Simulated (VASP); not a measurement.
# NbTe7 (P-6m2) in VASP: further runs

The runs below take NbTe7 through single point, with PBE.

All numbers are computed with VASP 6.6.1; they aren't measurements. Logs are shortened: lines on timing, memory, paths and dates and some standing lists are left out, and cuts for length are marked.

## (1) The cell of the first run

The structure is hexagonal, space group P-6m2 (No. 187). Conventional cell: a = 9.846 Å, b = 9.846 Å, c = 3.143 Å, α = 90.00°, β = 90.00°, γ = 120.00°. Nb (site symmetry -6m2) has 6 Te at 3.06 Å and 2 Nb at 3.14 Å within 4.0 Å. Te (site symmetry m) has 6 Te at 2.76 to 3.73 Å and 1 Nb at 3.06 Å within 3.8 Å. Te (site symmetry -6m2) has 8 Te at 3.14 to 3.55 Å within 4.1 Å.

The cell was generated, and may not be a known phase.

## (2) Single point, PBE

Input file INCAR:

```
PREC     = Accurate       # precision mode
ENCUT    = 500            # plane-wave cutoff, eV
EDIFF    = 1E-6           # SCF threshold, eV
ISMEAR   = 0              # smearing method
SIGMA    = 0.1            # smearing width, eV
LREAL    = False          # projectors in reciprocal space
LASPH    = True           # aspherical terms in the spheres
NELM     = 120            # most SCF steps
ALGO     = Normal         # electronic algorithm
ISIF     = 2              # what is computed and relaxed
LWAVE    = False          # write WAVECAR
LCHARG   = False          # write CHGCAR
GGA      = PE             # functional
NBANDS   = 38             # bands
GGA_COMPAT= False
```

Input file KPOINTS:

```
Automatic mesh
0
Gamma
  3 3 6
```

Input file POSCAR:

```
NbTe7
1.0
    9.8464445529      0.0000000000      0.0000000000
   -4.9232222765      8.5272711198      0.0000000000
    0.0000000000      0.0000000000      3.1427129589
Nb Te
1 7
Direct
    0.6666666667      0.3333333333      0.5000000000
    0.3460316909      0.3131427120      0.5000000000
    0.6868572880      0.0328889789      0.5000000000
    0.9671110211      0.6539683091      0.5000000000
    0.6868572880      0.6539683091      0.5000000000
    0.9671110211      0.3131427120      0.5000000000
    0.3460316909      0.0328889789      0.5000000000
    0.3333333333      0.6666666667      0.5000000000
```

Potentials or basis: VASP PAW PBE potentials, release 64 (Nb_sv, Te).

Started as:

```
> cat potpaw_PBE.64/Nb_sv/POTCAR potpaw_PBE.64/Te/POTCAR > POTCAR
> mpirun -np 1 vasp_std > vasp.out
```

OUTCAR:

```text
PREC = Accurate
   ENCUT = 500
   EDIFF = 1E-6
   ISMEAR = 0
   LREAL = False
   LASPH = True
   NELM = 120
   ISIF = 2
   GGA = PE

 ion  position               nearest neighbor table
   1  0.667  0.333  0.500-   6 3.06   3 3.06   7 3.06   4 3.06   2 3.06   5 3.06
   2  0.346  0.313  0.500-   7 2.76   1 3.06   5 3.36   8 3.55
   3  0.687  0.033  0.500-   6 2.76   1 3.06   7 3.36   8 3.55
   4  0.967  0.654  0.500-   5 2.76   1 3.06   6 3.36   8 3.55
   5  0.687  0.654  0.500-   4 2.76   1 3.06   2 3.36   8 3.55
   6  0.967  0.313  0.500-   3 2.76   1 3.06   4 3.36   8 3.55
   7  0.346  0.033  0.500-   2 2.76   1 3.06   3 3.36   8 3.55
   8  0.333  0.667  0.500-   4 3.55   7 3.55   6 3.55   3 3.55   5 3.55   2 3.55

  LATTYP: Found a hexagonal cell.
 ALAT       =     9.8464445529
 C/A-ratio  =     0.3191723614

  Lattice vectors:

 A1 = (   9.8464445529,   0.0000000000,   0.0000000000)
 A2 = (  -4.9232222765,   8.5272711198,   0.0000000000)
 A3 = (   0.0000000000,   0.0000000000,   3.1427129589)

Analysis of symmetry for initial positions (statically):
=====================================================================
 Subroutine PRICEL returns:
 Original cell was already a primitive cell.

 Routine SETGRP: Setting up the symmetry group for a
 hexagonal supercell.

 Subroutine GETGRP returns: Found 12 space group operations
 (whereof 12 operations were pure point group operations)
 out of a pool of 24 trial point group operations.

The static configuration has the point symmetry D_3h.

Analysis of symmetry for dynamics (positions and initial velocities):
=====================================================================
 Subroutine PRICEL returns:
 Original cell was already a primitive cell.

 Routine SETGRP: Setting up the symmetry group for a
 hexagonal supercell.

 Subroutine GETGRP returns: Found 12 space group operations
 (whereof 12 operations were pure point group operations)
 out of a pool of 24 trial point group operations.

The dynamic configuration has the point symmetry D_3h.

 Subroutine INISYM returns: Found 12 space group operations
 (whereof 12 operations are pure point group operations),
 and found     1 'primitive' translations

----------------------------------------------------------------------------------------
[... 95 lines left out ...]
   NSW    =      0    number of steps for IOM
   IBRION =     -1    ionic relax: 0-MD 1-quasi-New 2-CG
   NFREE  =      0    steps in history (QN), initial steepest desc. (CG)
   ISIF   =      2    stress and relaxation
   ISYM   =      2    0-nonsym 1-usesym 2-fastsym
   POTIM  = 0.5000    time-step for ionic-motion
   TEBEG  =    0.0;   TEEND  =   0.0 temperature during run
   PSTRESS=    0.0 pullay stress
   NELECT =      55.0000    total number of electrons
   NUPDOWN=      -1.0000    fix difference up-down
   EMIN   =  10.00;   EMAX   =-10.00  energy-range for DOS
   EFERMI =   0.00;   METHOD = LEGACY
   ISMEAR =     0;   SIGMA  =   0.10  broadening in eV -4-tet -1-fermi 0-gaus
   EFERMI_NEDOS =   21; number of points for ismear=-14 and -15
   IALGO  =     38    algorithm
   IMIX   =      4    mixing-type and parameters
     AMIX     =   0.40;   BMIX     =  1.00
     AMIX_MAG =   1.60;   BMIX_MAG =  1.00
  volume/ion in A,a.u.               =      32.98       222.59
  Fermi-wavevector in a.u.,A,eV,Ry     =   0.970654  1.834270 12.818982  0.942169
  Thomas-Fermi vector in A             =   2.100807
   LORBIT       =      0    0 simple, 1 ext, 2 COOP (PROOUT), +10 PAW based schemes
   GGA     = PE    functional components
   LHFCALC =     F    Hartree Fock is set to
   AEXX    =    0.0000 exact exchange contribution
   IVDW    =     0    specifies the selected vdW correction
   LEPSILON=     F    determine dielectric tensor
   LRPA    =     F    only Hartree local field effects (RPA)
 non-spin polarized calculation
 Gauss-broadening in eV      SIGMA  =   0.10
  energy-cutoff  :      500.00
  volume of cell :      263.87
 maximum number of plane-waves:      6726
 NGX is ok and might be reduce to    72
   NGX = 35   NGY = 35   NGZ = 11

 number of electron      54.9999997 magnetization

 Free energy of the ion-electron system (eV)
  ---------------------------------------------------
  ext. energy  EPLUGINS =         0.00000000
  ---------------------------------------------------
  free energy    TOTEN  =       -30.81096219 eV

  energy without entropy =      -30.77557581  energy(sigma->0) =      -30.79326900

 E-fermi :   6.3118     XC(G=0):  -9.0814

 val. band max:        6.2719372945   @ k =   0.3333   0.3333   0.5000
 cond. band min:       6.3238443385   @ k =   0.3333   0.3333   0.1667
 fundamental gap:      0.0519070440
 Fermi energy:         6.3117545641

 k-point     1 :       0.0000    0.0000    0.0000
  band No.  band energies     occupation
      1     -48.9992      2.00000
      2     -25.1543      2.00000
      3     -25.1543      2.00000
      4     -24.6262      2.00000
      5      -7.6600      2.00000
      6      -7.0465      2.00000
[... 481 lines left out ...]
     37       9.2251      0.00000
     38       9.2502      0.00000

------------------------ aborting loop because EDIFF is reached ----------------------------------------

  FORCE on cell =-STRESS in cart. coord.  units (eV):
  Direction    XX          YY          ZZ          XY          YZ          ZX
  --------------------------------------------------------------------------------------
  -------------------------------------------------------------------------------------
  Total       -0.0078208     -0.0078208      0.0309482      0.0000000      0.0000000      0.0000000
  in kB       -0.0474863     -0.0474863      0.1879110      0.0000000      0.0000000      0.0000000
  external PRESSURE =       0.0309795 kB  Pullay stress =       0.0000000 kB

 VOLUME and BASIS-vectors are now :
 -----------------------------------------------------------------------------
  energy-cutoff  :      500.00
  volume of cell :      263.87
      direct lattice vectors                 reciprocal lattice vectors
     9.846444553  0.000000000  0.000000000     0.101559501  0.058635406  0.000000000
    -4.923222276  8.527271120  0.000000000     0.000000000  0.117270811  0.000000000
     0.000000000  0.000000000  3.142712959     0.000000000  0.000000000  0.318196416

 POSITION                                       TOTAL-FORCE (eV/Angst)
 -----------------------------------------------------------------------------------
      4.92322      2.84242      1.57136         0.000000      0.000000      0.000000
      1.86551      2.67025      1.57136         0.007781     -0.012681      0.000000
      6.60118      0.28045      1.57136         0.007091      0.013079      0.000000
      6.30297      5.57657      1.57136        -0.014873     -0.000398      0.000000
      3.54347      5.57657      1.57136         0.014873     -0.000398      0.000000
      7.98093      2.67025      1.57136        -0.007781     -0.012681      0.000000
      3.24526      0.28045      1.57136        -0.007091      0.013079      0.000000
     -0.00000      5.68485      1.57136         0.000000      0.000000      0.000000
 -----------------------------------------------------------------------------------
    total drift:                               -0.000001      0.000000      0.000000

  FREE ENERGIE OF THE ION-ELECTRON SYSTEM (eV)
  ---------------------------------------------------
  free  energy   TOTEN  =       -30.8109621919 eV

  energy  without entropy=      -30.7755758131  energy(sigma->0) =      -30.79326900
```

stdout:

```text
POSCAR found type information on POSCAR NbTe
 POSCAR found :  2 types and       8 ions
 scaLAPACK will be used
 LDA part: xc-table for (Slater+PW92), standard interpolation
 POSCAR, INCAR and KPOINTS ok, starting setup
 FFT: planning ... GRIDC
 FFT: planning ... GRID_SOFT
 FFT: planning ... GRID
 WAVECAR not read
 entering main loop
```

It took 4.4 min on 1 thread of Intel Xeon 8481C, shared host; peak memory 0.38 GiB.

What came out:

* Free energy: -30.8110 eV
* Pressure: 0.0 GPa
* Largest force: 0.015 eV/Å
* Band gap on the k mesh: zero (an odd number of electrons rules out a gap without spin polarisation)

Forces in eV/Å, atoms in the order of the input:
```
Nb   0.000  0.000  0.000
Te   0.008 -0.013  0.000
Te   0.007  0.013  0.000
Te  -0.015  0.000  0.000
Te   0.015  0.000  0.000
Te  -0.008 -0.013  0.000
Te  -0.007  0.013  0.000
Te   0.000  0.000  0.000
```

Levels at points of the mesh, in eV from the Fermi level:
```
           k point  band 23  band 24  band 25  band 26  band 27  band 28  band 29  band 30  band 31  band 32
(0.00, 0.00, 0.00)     0.07     0.79     0.79     1.05     1.05     1.30     1.51     1.54     1.76     1.76
(0.00, 0.00, 0.50)    -1.95    -1.95    -1.69    -1.69    -1.09    -1.09    -0.70    -0.70     1.32     1.56
```

Caveat: spin-orbit coupling is left out, which moves the levels of the heavy elements; this functional lacks dispersion, which binds layers or chains, so the pressure and a relaxed spacing across them are unreliable; an odd number of electrons without spin polarisation forces a metal; a magnetic or distorted state may lie lower.

[end of part 1 of 2]

The gap in the log of VASP goes by the Fermi energy; the results here count the filled bands.